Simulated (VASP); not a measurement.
Crystal: TmI4.

```
CELL_PARAMETERS angstrom
0.00000 4.95199 4.95199
4.95199 0.00000 4.95199
4.95199 4.95199 0.00000
ATOMIC_POSITIONS crystal
Tm 0.50000 0.50000 0.50000
I 0.10769 0.10769 0.10769
I 0.10769 0.10769 0.67692
I 0.10769 0.67692 0.10769
I 0.67692 0.10769 0.10769
```

The cell was generated, and may not be a known phase.

```yaml
Program: VASP 6.6.1
Task: relaxation of cell and atoms
Functional: PBE
Potentials_or_basis: VASP PAW PBE potentials, release 64 (Tm_3, I), 4f in core
Cutoff: 500 eV
k_mesh: 3 × 3 × 3
Occupations: gaussian, width 0.2 eV
Spin: no spin polarisation
```

At the start: pressure 3.2 GPa; volume 48.57 Å³/atom.

Task: How do energy, volume and symmetry change on relaxing?

Result: Over 5 steps the energy falls by 437.4 meV/atom and the volume is 47.15 Å³/atom (-2.9 %); space group F-43m (No. 216, to 0.1 Å) before and after.

The path:
```
step  energy change (eV)  largest force (eV/Å)  pressure (GPa)  volume (Å³)
   1              0.0000                4.0280            3.21       242.87
   2             -1.6556                0.7500           -1.71       278.70
   3             -1.6660                0.5822           -1.92       283.08
   4             -2.0150                0.4001           -1.42       259.87
   5             -2.1868                0.0730           -0.11       235.74
```

Final structure:
```
Tm I
1.0
     0.00000    4.90310    4.90310
     4.90310    0.00000    4.90310
     4.90310    4.90310    0.00000
Tm I
1 4
Direct
  0.50000 0.50000 0.50000
  0.12628 0.12628 0.12628
  0.12628 0.12628 0.62117
  0.12628 0.62117 0.12628
  0.62117 0.12628 0.12628
```

Caveat: the k points lie up to 0.37 Å⁻¹ apart in the final cell, too coarse for converged energies and pressures of a metal; an odd number of electrons without spin polarisation forces a metal; a magnetic or distorted state may lie lower; the run has no spin polarisation; the relaxation stopped at a loose force limit of 0.08 eV/Å, so its end isn't a converged minimum.

Timing: the PBE cell relaxation behind this (5 atoms in its input) took 2.5 min on one MPI rank of Intel Xeon 6975P-C (Granite Rapids). The command was `mpirun -np 1 vasp_std > vasp.out`. The host was shared with other jobs.
